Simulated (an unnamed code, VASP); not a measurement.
# MgS in VASP and in the unnamed code

File POSCAR:

```
MgS
1.0
    0.0000000000      2.7742593044      2.9063722572
    2.7742593044      0.0000000000      2.9063722572
    2.7742593044      2.7742593044      0.0000000000
Mg S
1 1
Direct
    0.0000000000      0.0000000000      0.0000000000
    0.2500000000      0.2500000000      0.2500000000
```

File INCAR.step1:

```
PREC = Accurate ; ENCUT = 520
EDIFF = 1E-5 ; ISMEAR = 0
SIGMA = 0.01 ; LREAL = F
LASPH = T ; NELM = 100
ALGO = Normal ; ISIF = 2
LWAVE = T ; LCHARG = F
GGA = PE ; NBANDS = 11
```

File INCAR.step2:

```
PREC = Accurate ; ENCUT = 520
EDIFF = 1E-6 ; ISMEAR = 0
SIGMA = 0.01 ; LREAL = F
LASPH = T ; NELM = 100
ALGO = Normal ; ISIF = 2
LWAVE = F ; LCHARG = F
GGA = PE ; LHFCALC = T
HFSCREEN = 0.2079 ; PRECFOCK = Normal
ISTART = 1 ; NBANDS = 11
```

The input KPOINTS:

```
regular mesh
0
Gamma
  6 6 6
```

Input for the unnamed code:

```yaml
crystal:
  lattice:
    - [0.0, 2.7742593044, 2.9063722572]
    - [2.7742593044, 0.0, 2.9063722572]
    - [2.7742593044, 2.7742593044, 0.0]
  atoms:
    - { symbol: Mg, position: [0.0, 0.0, 0.0] }
    - { symbol: S, position: [0.25, 0.25, 0.25] }
kpoints:
  mp_grid: { grid: [6, 6, 6] }
  band_path:
    path:
      - [0.0, 0.0, 0.0]
      - [-0.5, -0.5, 0.0]
      - [-0.375, -0.375, 0.25]
      - [-0.375, 0.0, 0.375]
      - [0.0, 0.0, 0.5]
      - [-0.5, -0.25, 0.25]
    npoints: 1
hamiltonian:
  xc: hse06
scf:
  occupations: { method: fixed }
  n_extra_bands: 4
output:
  forces: true
  stress: true
  eigenvalues: true
```

Change from the starting cell: epitaxial_xy strain -2.0%.

Alike in both runs: task single point; functional HSE06; k mesh 6 × 6 × 6; no spin polarisation.

```csv
,VASP,unnamed code
version,VASP 6.6.1,unnamed code
potentials or method,"VASP PAW PBE potentials, release 64 (Mg, S)","plane waves, PAW"
plane-wave cutoff (eV),520,420
occupations,"gaussian, width 0.01 eV",fixed
valence electrons in the cell,8,16
```

```csv
,VASP,unnamed code,unnamed code less VASP
gap on the k mesh at the Fermi level (eV),4.53,4.54,+0.016
pressure (GPa),0.7,0.8,+0.17
"traceless stress, the component that is largest in VASP (GPa)",-0.81,-0.80,+0.009
```

VASP's potentials hold 8 valence electrons a cell and the unnamed code's 16, so a difference there can come from the potentials and not from the codes. The unnamed code's warnings: stress exchange threshold loose, stress scf threshold loose.

Time and hardware:

|  | VASP | unnamed code |
| --- | --- | --- |
| wall time | not given | 23 s |
| run on | 1 core | 2 threads |
| processor | AMD EPYC 7R43 (Zen 3) | AMD EPYC 7R13 (Zen 3) |
| GPUs | none | 1 NVIDIA H100 GPU |
| launch command | `mpirun -np 1 vasp_std > vasp.out` | not recorded |

Each run was timed once on a host shared with other jobs, which can slow it. A run may also have computed things that aren't shown. The unnamed code was a development build.
